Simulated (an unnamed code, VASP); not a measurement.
**One calculation of CO2, two programs**

```
C O
1.0
     4.19256    0.00000    0.00000
     0.00000    4.19256    0.00000
     0.00000    0.00000    4.60512
C O
2 4
Cartesian
  2.0963 2.0963 2.3026
  0.0000 0.0000 0.0000
  1.2757 2.9169 2.3026
  2.9169 1.2757 2.3026
  0.8206 0.8206 0.0000
  3.3719 3.3719 0.0000
```

Alike in both runs: task single point; functional HF; k mesh 4 × 4 × 4; no spin polarisation.

|  | VASP | unnamed code |
| --- | --- | --- |
| version | VASP 6.6.1 | unnamed code |
| potentials or method | VASP PAW PBE potentials, release 64 (C, O) | plane waves, PAW |
| plane-wave cutoff (eV) | 520 | 420 |
| occupations | gaussian, width 0.01 eV | fixed |
| valence electrons in the cell | 32 | 32 |

|  | VASP | unnamed code | unnamed code less VASP |
| --- | --- | --- | --- |
| gap on the k mesh at the Fermi level (eV) | 16.84 | 16.83 | -0.008 |
| pressure (GPa) | -4.6 | -7.8 | -3.22 |
| traceless stress, the component that is largest in VASP (GPa) | 7.25 | 10.89 | +3.646 |
| rms of the force components (eV/Å) | 1.115 | 1.688 | +0.5724 |

VASP's potentials were made for PBE, not for HF. Atom by atom the forces differ by 0.572 eV/Å (rms over components). The unnamed code's warnings: stress exchange threshold loose, stress scf threshold loose.

Noted on VASP's run: the standard files for N, O and F lose accuracy on very short bonds.

Run times:

- unnamed code: 34 s of wall time on 4 threads of an Arm Neoverse V1, started by `dft run input.yaml --threads 4 --pin off --max-ram 5529MiB --backend cpu --events-out ev --progress --plain --runs-dir out`.

Each time is that of a single run on a shared host, so it is rough. A time includes anything else that the run computed. The unnamed code was a development build.
